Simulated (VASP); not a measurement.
**Al2Pt: relaxation of cell and atoms with PBEsol**

The system is Al2Pt.

```
CELL_PARAMETERS angstrom
0.00000 2.95500 2.95500
2.95500 0.00000 2.95500
2.95500 2.95500 0.00000
ATOMIC_POSITIONS crystal
Al 0.25000 0.25000 0.25000
Al 0.75000 0.75000 0.75000
Pt 0.00000 0.00000 0.00000
```

- Program: VASP 6.6.1
- Task: relaxation of cell and atoms
- Functional: PBEsol
- Potentials or basis: VASP PAW PBE potentials, release 64 (Al, Pt)
- Cutoff: 500 eV
- k mesh: 9 × 9 × 9
- Occupations: fermi-dirac, width 0.15 eV
- Spin: no spin polarisation
- Dipole correction: no
- Further INCAR settings: ALGO = Normal; EDIFF = 1e-07; IBRION = 2; EDIFFG = -0.01; NSW = 80; ISIF = 3

| Property | Result |
| --- | --- |
| Relaxed volume | 17.08 Å³/atom |
| Relaxed cell | a = 4.169 Å, b = 4.169 Å, c = 4.169 Å, α = 60.00°, β = 60.00°, γ = 60.00° |
| Space group after relaxing (to 0.1 Å) | Fm-3m (No. 225) |
| Energy gained by relaxing | 0.4 meV/atom |
| Ionic steps | 3 |
| Pressure after relaxing | 0.0 GPa |
| Band gap on the k mesh | zero (bands 8 and 9 overlap by 5.27 eV) |

Step by step:
| step | energy change (eV) | largest force (eV/Å) | pressure (GPa) | volume (Å³) |
| --- | --- | --- | --- | --- |
| 1 | 0.0000 | 0.0000 | -0.95 | 51.61 |
| 2 | 0.0003 | 0.0000 | 1.13 | 50.85 |
| 3 | -0.0011 | 0.0000 | 0.00 | 51.25 |

Final structure:
```
CELL_PARAMETERS angstrom
0.00000 2.94811 2.94811
2.94811 0.00000 2.94811
2.94811 2.94811 0.00000
ATOMIC_POSITIONS crystal
Al 0.25000 0.25000 0.25000
Al 0.75000 0.75000 0.75000
Pt 0.00000 0.00000 0.00000
```

Levels at points of the mesh, in eV from the Fermi level:
```
           k point  band 4  band 5  band 6  band 7  band 8  band 9  band 10  band 11  band 12
(0.00, 0.00, 0.00)   -5.13   -3.77   -3.77    3.01    3.76    3.76     3.76     5.43     5.43
```

Wall time 71 s on 1 thread of Intel Xeon 8481C, with other jobs on the host, peak memory 0.18 GiB.

Caveat: the PAW data sets were made with another functional, which shifts forces and pressure a little; spin-orbit coupling is left out, which moves the levels of the heavy elements.
